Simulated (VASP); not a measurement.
Here is a VASP 6.6.1 calculation.

POSCAR

```
HfO2
1.0
    2.9721009274      0.0000000000      0.0000000000
   -1.4860504637      2.5739149058      0.0000000000
    0.0000000000      0.0000000000     29.6840926408
Hf O
1 2
Direct
    0.3333333333      0.6666666667      0.3031926934
    0.6666666667      0.3333333333      0.3428069087
    0.6666666667      0.3333333333      0.2635784781
```

INCAR.step1

```
SYSTEM = HfO2
PREC = Accurate
ENCUT = 520
ISMEAR = 0
SIGMA = 0.01
LREAL = .False.
LASPH = .True.
NELM = 80
LDIPOL = .True.
IDIPOL = 3
DIPOL = 0.5 0.5 0.303
NBANDS = 18
GGA = PE
ALGO = Normal
EDIFF = 1E-4
LWAVE = .True.
LCHARG = .False.
```

INCAR.step2

```
SYSTEM = HfO2
PREC = Accurate
ENCUT = 520
EDIFF = 1E-6
ISMEAR = 0
SIGMA = 0.01
LREAL = .False.
LASPH = .True.
NELM = 80
ALGO = Normal
ISIF = 2
LWAVE = .False.
LCHARG = .True.
LDIPOL = .True.
IDIPOL = 3
DIPOL = 0.5 0.5 0.303
METAGGA = R2SCAN
LMIXTAU = .True.
LELF = .True.
LVHAR = .True.
LVACPOTAV = .True.
NBANDS = 18
ISTART = 1
```

KPOINTS

```
regular mesh
0
Gamma
  12 12 1
  0 0 0
```

Potentials or basis: VASP PAW PBE potentials, release 64 (Hf_pv, O).

Launch:

```bash
$ cat potpaw_PBE.64/Hf_pv/POTCAR potpaw_PBE.64/O/POTCAR > POTCAR
$ cp INCAR.step1 INCAR
$ mpirun -np 1 vasp_std > vasp.out
$ cp INCAR.step2 INCAR
$ mpirun -np 1 vasp_std > vasp.out
```

**Question.** Predict the band gap on the k mesh.

**Answer.** 2.70 eV (least direct gap 2.84 eV).

**Question.** Estimate the largest force.

**Answer.** 0.175 eV/Å.

Forces on the atoms (eV/Å):
```
Hf   0.000  0.000  0.000
O    0.000  0.000 -0.175
O    0.000  0.000  0.175
```

Caveat: the cell differs from its parent crystal (strain -4.0%); the PAW data sets were made with another functional, which shifts forces and pressure a little; spin-orbit coupling is left out, which moves the levels of the heavy elements.

The r2SCAN single point behind this (3 atoms in its input) took 6.9 min of wall time on one MPI rank of Intel Xeon Platinum 8488C (Sapphire Rapids). The host was shared with other jobs, which can slow a run.
